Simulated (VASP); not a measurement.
# Ge4MoW (Pmc2_1) in VASP: single point with PBE

Aim: the single point of Ge4MoW with PBE.

Program: VASP 6.6.1. These are calculated values, not measurements. Logs are shortened: lines on timing, memory, paths and dates and some standing lists are left out, and cuts for length are marked.

## (1) The cell of the first run

It takes space group Pmc2_1 (No. 26, orthorhombic). Conventional cell: a = 3.483 Å, b = 8.623 Å, c = 6.415 Å, α = 90.00°, β = 90.00°, γ = 90.00°. Within 3.6 Å of Ge (site symmetry m) lie 10 Ge at 2.56 to 3.56 Å and 2 Mo at 2.59 to 2.71 Å and 2 W at 2.64 Å. Within 3.6 Å of Ge (site symmetry m) lie 10 Ge at 2.56 to 3.55 Å and 2 W at 2.60 to 2.72 Å and 2 Mo at 2.62 Å. Within 3.6 Å of Ge (site symmetry m) lie 4 W at 2.68 to 2.71 Å and 10 Ge at 2.72 to 3.56 Å and 1 Mo at 2.88 Å. Ge (site symmetry m) has 4 Mo at 2.67 to 2.72 Å and 10 Ge at 2.73 to 3.55 Å and 1 W at 2.88 Å within 3.6 Å. Mo (site symmetry m) has 9 Ge at 2.59 to 2.88 Å and 4 Mo at 3.48 to 3.49 Å within 3.5 Å. Within 3.5 Å of W (site symmetry m) lie 9 Ge at 2.60 to 2.88 Å and 4 W at 3.48 Å.

## (2) Single point, PBE

Contents of INCAR:

```
SYSTEM = Ge4MoW
  ALGO = Normal
  EDIFF = 1E-6
  ENCUT = 520
  GGA = PE
  ISIF = 2
  ISMEAR = 0
  LASPH = .True.
  LCHARG = .True.
  LELF = .True.
  LREAL = .False.
  LVHAR = .True.
  LWAVE = .False.
  NBANDS = 96
  NELM = 80
  PREC = Accurate
  SIGMA = 0.1
```

Contents of KPOINTS:

```
k-points
0
Gamma
  6 2 4
  0 0 0
```

Contents of POSCAR:

```
Ge4MoW
1.0
    3.4826536380      0.0000000000      0.0000000000
    0.0000000000      8.6230910894      0.0000000000
    0.0000000000      0.0000000000      6.4147794059
Ge Mo W
8 2 2
Direct
    0.5000000000      0.2916551924      0.1346605673
    0.0000000000      0.7900693999      0.3646153743
    0.5000000000      0.7083448076      0.6346605673
    0.0000000000      0.2099306001      0.8646153743
    0.5000000000      0.8823511078      0.0629559969
    0.0000000000      0.3825562965      0.4382928335
    0.5000000000      0.1176488922      0.5629559969
    0.0000000000      0.6174437035      0.9382928335
    0.5000000000      0.4208120440      0.7495732323
    0.5000000000      0.5791879560      0.2495732323
    0.0000000000      0.9212404446      0.7499019959
    0.0000000000      0.0787595554      0.2499019959
```

Potentials or basis: VASP PAW PBE potentials, release 64 (Ge_d, Mo_sv, W_sv).

Started as:

```
$ cat potpaw_PBE.64/Ge_d/POTCAR potpaw_PBE.64/Mo_sv/POTCAR potpaw_PBE.64/W_sv/POTCAR > POTCAR
$ mpirun -np 1 vasp_std > vasp.out
```

OUTCAR:

```text
SYSTEM = Ge4MoW
   EDIFF = 1E-6
   ENCUT = 520
   GGA = PE
   ISIF = 2
   ISMEAR = 0
   LASPH = .True.
   LREAL = .False.
   NELM = 80
   PREC = Accurate

 ion  position               nearest neighbor table
   1  0.500  0.292  0.135-   4 2.56   4 2.56  10 2.59  12 2.64  12 2.64   9 2.71   6 2.73   6 2.73

   2  0.000  0.790  0.365-   3 2.56   3 2.56  12 2.60  10 2.62  10 2.62  11 2.72   5 2.72   5 2.72

   3  0.500  0.708  0.635-   2 2.56   2 2.56   9 2.59  11 2.64  11 2.64  10 2.71   8 2.73   8 2.73

   4  0.000  0.210  0.865-   1 2.56   1 2.56  11 2.60   9 2.62   9 2.62  12 2.72   7 2.72   7 2.72

   5  0.500  0.882  0.063-  11 2.68  11 2.68  12 2.71  12 2.71   2 2.72   2 2.72  10 2.88
   6  0.000  0.383  0.438-   9 2.67   9 2.67  10 2.72  10 2.72   1 2.73   1 2.73  12 2.88
   7  0.500  0.118  0.563-  12 2.68  12 2.68  11 2.71  11 2.71   4 2.72   4 2.72   9 2.88
   8  0.000  0.617  0.938-  10 2.67  10 2.67   9 2.72   9 2.72   3 2.73   3 2.73  11 2.88
   9  0.500  0.421  0.750-   3 2.59   4 2.62   4 2.62   6 2.67   6 2.67   1 2.71   8 2.72   8 2.72
                             7 2.88  10 3.49  10 3.49
  10  0.500  0.579  0.250-   1 2.59   2 2.62   2 2.62   8 2.67   8 2.67   3 2.71   6 2.72   6 2.72
                             5 2.88   9 3.49   9 3.49
  11  0.000  0.921  0.750-   4 2.60   3 2.64   3 2.64   5 2.68   5 2.68   7 2.71   7 2.71   2 2.72
                             8 2.88  12 3.48  12 3.48
  12  0.000  0.079  0.250-   2 2.60   1 2.64   1 2.64   7 2.68   7 2.68   5 2.71   5 2.71   4 2.72
                             6 2.88  11 3.48  11 3.48

  LATTYP: Found a simple orthorhombic cell.
 ALAT       =     3.4826536380
 B/A-ratio  =     1.8419228763
 C/A-ratio  =     2.4760116812

  Lattice vectors:

 A1 = (  -3.4826536380,   0.0000000000,   0.0000000000)
 A2 = (   0.0000000000,   0.0000000000,   6.4147794059)
 A3 = (   0.0000000000,   8.6230910894,   0.0000000000)

Analysis of symmetry for initial positions (statically):
=====================================================================
 Subroutine PRICEL returns:
 Original cell was already a primitive cell.

 Routine SETGRP: Setting up the symmetry group for a
 simple orthorhombic supercell.

 Subroutine GETGRP returns: Found  4 space group operations
 (whereof  2 operations were pure point group operations)
 out of a pool of  8 trial point group operations.

The static configuration has the point symmetry C_1h.
 The point group associated with its full space group is C_2v.

Analysis of symmetry for dynamics (positions and initial velocities):
=====================================================================
 Subroutine PRICEL returns:
 Original cell was already a primitive cell.

 Routine SETGRP: Setting up the symmetry group for a
 simple orthorhombic supercell.

 Subroutine GETGRP returns: Found  4 space group operations
 (whereof  2 operations were pure point group operations)
 out of a pool of  8 trial point group operations.

The dynamic configuration has the point symmetry C_1h.
 The point group associated with its full space group is C_2v.

 Subroutine INISYM returns: Found  4 space group operations
 (whereof  2 operations are pure point group operations),
 and found     1 'primitive' translations

----------------------------------------------------------------------------------------

                                     Primitive cell

  volume of cell :     192.6438

  direct lattice vectors                    reciprocal lattice vectors
     3.482653638  0.000000000  0.000000000     0.287137368  0.000000000  0.000000000
     0.000000000  8.623091089  0.000000000     0.000000000  0.115967695  0.000000000
     0.000000000  0.000000000  6.414779406     0.000000000  0.000000000  0.155890006

  length of vectors
     3.482653638  8.623091089  6.414779406     0.287137368  0.115967695  0.155890006

  position of ions in fractional coordinates (direct lattice)
     0.500000000  0.291655192  0.134660567
     0.000000000  0.790069400  0.364615374
     0.500000000  0.708344808  0.634660567
     0.000000000  0.209930600  0.864615374
     0.500000000  0.882351108  0.062955997
     0.000000000  0.382556296  0.438292834
     0.500000000  0.117648892  0.562955997
     0.000000000  0.617443704  0.938292834
     0.500000000  0.420812044  0.749573232
     0.500000000  0.579187956  0.249573232
     0.000000000  0.921240445  0.749901996
     0.000000000  0.078759555  0.249901996

  ion indices of the primitive-cell ions
   primitive index   ion index
                 1           1
                 2           2
                 3           3
                 4           4
                 5           5
                 6           6
                 7           7
                 8           8
                 9           9
                10          10
                11          11
                12          12

----------------------------------------------------------------------------------------

 KPOINTS: k-points

Automatic generation of k-mesh.
 Grid dimensions read from file:
 generate k-points for:    6    2    4

 Generating k-lattice:

  Cartesian coordinates                     Fractional coordinates (reciprocal lattice)
     0.047856228  0.000000000  0.000000000     0.166666667  0.000000000  0.000000000
     0.000000000  0.057983848  0.000000000     0.000000000  0.500000000  0.000000000
     0.000000000  0.000000000  0.038972501     0.000000000  0.000000000  0.250000000

  Length of vectors
     0.047856228  0.057983848  0.038972501

  Shift w.r.t. Gamma in fractional coordinates (k-lattice)
     0.000000000  0.000000000  0.000000000

 Subroutine IBZKPT returns following result:
 ===========================================

 Found     24 irreducible k-points:

 Following reciprocal coordinates:
            Coordinates               Weight
  0.000000  0.000000  0.000000      1.000000
  0.166667  0.000000  0.000000      2.000000
  0.333333  0.000000  0.000000      2.000000
  0.500000  0.000000  0.000000      1.000000
  0.000000  0.500000  0.000000      1.000000
  0.166667  0.500000  0.000000      2.000000
[... 16 lines left out ...]
  0.333333  0.500000  0.500000      2.000000
  0.500000  0.500000  0.500000      1.000000
   k-points           NKPTS =     24   k-points in BZ     NKDIM =     24   number of bands    NBANDS=     96
   number of dos      NEDOS =    301   number of ions     NIONS =     12
   total plane-waves  NPLWV =  86016
   dimension x,y,z NGX =    28 NGY =   64 NGZ =   48
   dimension x,y,z NGXF=    56 NGYF=  128 NGZF=   96
   ions per type =               8   2   2
   NGX,Y,Z   is equivalent  to a cutoff of  13.37, 12.34, 12.44 a.u.
   NGXF,Y,Z  is equivalent  to a cutoff of  26.73, 24.68, 24.88 a.u.
 SYSTEM =  Ge4MoW
   PREC   = accura    normal or accurate (medium, high low for compatibility)
   ISTART =      0    job   : 0-new  1-cont  2-samecut
   ICHARG =      2    charge: 1-file 2-atom 10-const
   ISPIN  =      1    spin polarized calculation?
   LNONCOLLINEAR =      F non collinear calculations
   LSORBIT =      F    spin-orbit coupling
   LASPH  =      T    aspherical Exc in radial PAW
   ENCUT  =  520.0 eV  38.22 Ry    6.18 a.u.   6.48 16.03 11.93*2*pi/ulx,y,z
   NELM   =     80;   NELMIN=  2; NELMDL= -5     # of ELM steps
   EDIFF  = 0.1E-05   stopping-criterion for ELM
   LREAL  =      F    real-space projection
   EDIFFG = 0.1E-04   stopping-criterion for IOM
   NSW    =      0    number of steps for IOM
   IBRION =     -1    ionic relax: 0-MD 1-quasi-New 2-CG
   NFREE  =      0    steps in history (QN), initial steepest desc. (CG)
   ISIF   =      2    stress and relaxation
   ISYM   =      2    0-nonsym 1-usesym 2-fastsym
   POTIM  = 0.5000    time-step for ionic-motion
   TEBEG  =    0.0;   TEEND  =   0.0 temperature during run
   PSTRESS=    0.0 pullay stress
   NELECT =     168.0000    total number of electrons
   NUPDOWN=      -1.0000    fix difference up-down
   EMIN   =  10.00;   EMAX   =-10.00  energy-range for DOS
   EFERMI =   0.00;   METHOD = LEGACY
   ISMEAR =     0;   SIGMA  =   0.10  broadening in eV -4-tet -1-fermi 0-gaus
   EFERMI_NEDOS =   21; number of points for ismear=-14 and -15
   IALGO  =     38    algorithm
   IMIX   =      4    mixing-type and parameters
     AMIX     =   0.40;   BMIX     =  1.00
     AMIX_MAG =   1.60;   BMIX_MAG =  1.00
  volume/ion in A,a.u.               =      16.05       108.34
  Fermi-wavevector in a.u.,A,eV,Ry     =   1.564082  2.955687 33.284659  2.446353
  Thomas-Fermi vector in A             =   2.666759
   LORBIT       =      0    0 simple, 1 ext, 2 COOP (PROOUT), +10 PAW based schemes
   GGA     = PE    functional components
   LHFCALC =     F    Hartree Fock is set to
   AEXX    =    0.0000 exact exchange contribution
   IVDW    =     0    specifies the selected vdW correction
   LEPSILON=     F    determine dielectric tensor
   LRPA    =     F    only Hartree local field effects (RPA)
 non-spin polarized calculation
 Gauss-broadening in eV      SIGMA  =   0.10
  energy-cutoff  :      520.00
  volume of cell :      192.64
 maximum number of plane-waves:      5236
 NGX is ok and might be reduce to    28

 number of electron     167.9999845 magnetization

 Free energy of the ion-electron system (eV)
  ---------------------------------------------------
  ext. energy  EPLUGINS =         0.00000000
  ---------------------------------------------------
  free energy    TOTEN  =       -84.57872269 eV

  energy without entropy =      -84.56552204  energy(sigma->0) =      -84.57212237

 E-fermi :   9.4044     XC(G=0): -12.5042

 val. band max:        9.3804355457   @ k =   0.1667   0.0000   0.0000
 cond. band min:       9.4055506817   @ k =   0.0000   0.5000   0.0000
 fundamental gap:      0.0251151360
 Fermi energy:         9.4044322049

 k-point     1 :       0.0000    0.0000    0.0000
  band No.  band energies     occupation
      1     -64.6328      2.00000
      2     -64.6306      2.00000
      3     -51.4490      2.00000
      4     -51.4435      2.00000
      5     -28.9462      2.00000
      6     -28.8820      2.00000
[... 88 lines left out ...]
     95      12.9733      0.00000
     96      13.1693      0.00000

 k-point     2 :       0.1667    0.0000    0.0000
  band No.  band energies     occupation
      1     -64.6323      2.00000
      2     -64.6301      2.00000
      3     -51.4476      2.00000
      4     -51.4421      2.00000
      5     -28.9439      2.00000
      6     -28.8801      2.00000
[... 2167 lines left out ...]
     95      12.9634      0.00000
     96      12.9634      0.00000

 k-point    24 :       0.5000    0.5000    0.5000
  band No.  band energies     occupation
      1     -64.6295      2.00000
      2     -64.6295      2.00000
      3     -51.4407      2.00000
      4     -51.4407      2.00000
      5     -28.9349      2.00000
      6     -28.9349      2.00000
[... 88 lines left out ...]
     95      12.6642      0.00000
     96      12.6642      0.00000

------------------------ aborting loop because EDIFF is reached ----------------------------------------

  FORCE on cell =-STRESS in cart. coord.  units (eV):
  Direction    XX          YY          ZZ          XY          YZ          ZX
  --------------------------------------------------------------------------------------
  -------------------------------------------------------------------------------------
  Total        0.3355385      0.3490000      0.2840800      0.0000000      0.0000000      0.0000000
  in kB        2.7906022      2.9025589      2.3626329      0.0000000      0.0000000      0.0000000
  external PRESSURE =       2.6852647 kB  Pullay stress =       0.0000000 kB

 VOLUME and BASIS-vectors are now :
 -----------------------------------------------------------------------------
  energy-cutoff  :      520.00
  volume of cell :      192.64
      direct lattice vectors                 reciprocal lattice vectors
     3.482653638  0.000000000  0.000000000     0.287137368  0.000000000  0.000000000
     0.000000000  8.623091089  0.000000000     0.000000000  0.115967695  0.000000000
     0.000000000  0.000000000  6.414779406     0.000000000  0.000000000  0.155890006

 POSITION                                       TOTAL-FORCE (eV/Angst)
 -----------------------------------------------------------------------------------
      1.74133      2.51497      0.86382         0.000000      0.000187      0.004645
      0.00000      6.81284      2.33893         0.000000     -0.009887      0.001443
      1.74133      6.10812      4.07121         0.000000     -0.000187      0.004645
      0.00000      1.81025      5.54632         0.000000      0.009887      0.001443
      1.74133      7.60859      0.40385         0.000000     -0.003626      0.001841
      0.00000      3.29882      2.81155         0.000000     -0.002356     -0.004975
      1.74133      1.01450      3.61124         0.000000      0.003626      0.001841
      0.00000      5.32427      6.01894         0.000000      0.002356     -0.004975
      1.74133      3.62870      4.80835         0.000000      0.001102      0.001039
      1.74133      4.99439      1.60096         0.000000     -0.001102      0.001039
      0.00000      7.94394      4.81046         0.000000     -0.013690     -0.003993
      0.00000      0.67915      1.60307         0.000000      0.013690     -0.003993
 -----------------------------------------------------------------------------------
    total drift:                                0.000000     -0.000000      0.001393

  FREE ENERGIE OF THE ION-ELECTRON SYSTEM (eV)
  ---------------------------------------------------
  free  energy   TOTEN  =       -84.5787226933 eV

  energy  without entropy=      -84.5655220413  energy(sigma->0) =      -84.57212237
```

It took 9 min on 1 thread of Intel Xeon Platinum 8259CL at 2.50GHz (Skylake/Cascade Lake), shared host; peak memory 0.5 GiB.

Results:

```
Free energy            : -84.5787 eV
Pressure               : 0.3 GPa
Largest force          : 0.014 eV/Å
Band gap on the k mesh : zero (bands 84 and 85 overlap by 0.32 eV)
```

Forces on the atoms (eV/Å):
```
Ge   0.000  0.000  0.005
Ge   0.000 -0.010  0.001
Ge   0.000  0.000  0.005
Ge   0.000  0.010  0.001
Ge   0.000 -0.004  0.002
Ge   0.000 -0.002 -0.005
Ge   0.000  0.004  0.002
Ge   0.000  0.002 -0.005
Mo   0.000  0.001  0.001
Mo   0.000 -0.001  0.001
W    0.000 -0.014 -0.004
W    0.000  0.014 -0.004
```

Caveat: the k points lie up to 0.36 Å⁻¹ apart; spin-orbit coupling is left out, which moves the levels of the heavy elements.

The gap in the log of VASP goes by the Fermi energy; the results here count the filled bands.